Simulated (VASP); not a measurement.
K, 1 atom in the cell. The structure is cubic, space group Fm-3m (No. 225). Conventional cell: a = 6.186 Å, b = 6.186 Å, c = 6.186 Å, α = 90.00°, β = 90.00°, γ = 90.00°. Within 5.7 Å of K (site symmetry m-3m) lie 12 K at 4.37 Å. This isn't the form of K at room conditions, which is bcc.

| Item | Value |
| --- | --- |
| Program | VASP 6.6.1 |
| Task | single point |
| Functional | LDA |
| Potentials or basis | VASP PAW LDA potentials, release 64 (K_sv) |
| Cutoff | 520 eV |
| k mesh | 12 × 12 × 12 |
| Occupations | fermi-dirac, width 0.08 eV |
| Spin | no spin polarisation |
| Dipole correction | no |
| Further INCAR settings | ALGO = Normal; EDIFF = 1e-06; NBANDS = 10 |

Potentials or basis: VASP PAW LDA potentials, release 64 (K_sv).

Launch:

```sh
$ cat potpaw_LDA.64/K_sv/POTCAR > POTCAR
$ mpirun -np 1 vasp_std > vasp.out
```

Hardware: 1 thread of Intel(R) Xeon(R) Platinum 8275CL CPU @ 3.00GHz (Skylake/Cascade Lake) (shared host).

Task: Estimate the wall time of this run.

Result: Run time: 26 s on 1 thread of Intel(R) Xeon(R) Platinum 8275CL CPU @ 3.00GHz (Skylake/Cascade Lake), with other jobs on the host, peak memory 0.19 GiB. Counts: scf iterations 10, k points 72.
